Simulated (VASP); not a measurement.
The system is NbW2.

```
Nb W
1.0
     4.44726    0.00000    0.00000
    -2.22363    3.85144    0.00000
     0.00000    0.00000    2.82708
Nb W
1 2
Cartesian
  0.0000 0.0000 0.0000
  0.0000 2.5676 1.4135
  2.2236 1.2838 1.4135
```

```yaml
Program: VASP 6.6.1
Task: relaxation of cell and atoms
Functional: PBE
Potentials_or_basis: VASP PAW PBE potentials, release 64 (Nb_sv, W_sv)
Cutoff: 500 eV
k_mesh: 6 × 6 × 6
Occupations: gaussian, width 0.1 eV
Spin: no spin polarisation
```

At the start: pressure 19.2 GPa; volume 16.14 Å³/atom.

Q: Where does the relaxation end?

A: Over 7 steps the energy falls by 333.6 meV/atom and the volume is 17.24 Å³/atom (+6.8 %); space group P6/mmm (No. 191, to 0.1 Å) before and after.

Step by step:
```tsv
step	energy change (eV)	largest force (eV/Å)	pressure (GPa)	volume (Å³)
1	0.0000	0.0000	19.21	48.42
2	0.2702	0.0000	-30.90	62.78
3	-0.5744	0.0000	-11.90	54.67
4	-0.1317	0.0000	5.02	52.78
5	-0.9253	0.0000	-9.68	54.06
6	-0.7417	0.0000	21.92	47.66
7	-1.0007	0.0000	-0.28	51.73
```

Final structure:
```
CELL_PARAMETERS angstrom
4.80114 0.00000 0.00000
-2.40057 4.15791 0.00000
0.00000 0.00000 2.59151
ATOMIC_POSITIONS crystal
Nb 0.00000 0.00000 0.00000
W 0.33333 0.66667 0.50000
W 0.66667 0.33333 0.50000
```

Caveat: the k points lie up to 0.40 Å⁻¹ apart in the final cell, too coarse for converged energies and pressures of a metal.

The PBE cell relaxation behind this (3 atoms in its input) took 2.9 min of wall time on one MPI rank of Intel Xeon 8481C. Launch command: `mpirun -np 1 vasp_std > vasp.out`. The host was shared with other jobs.
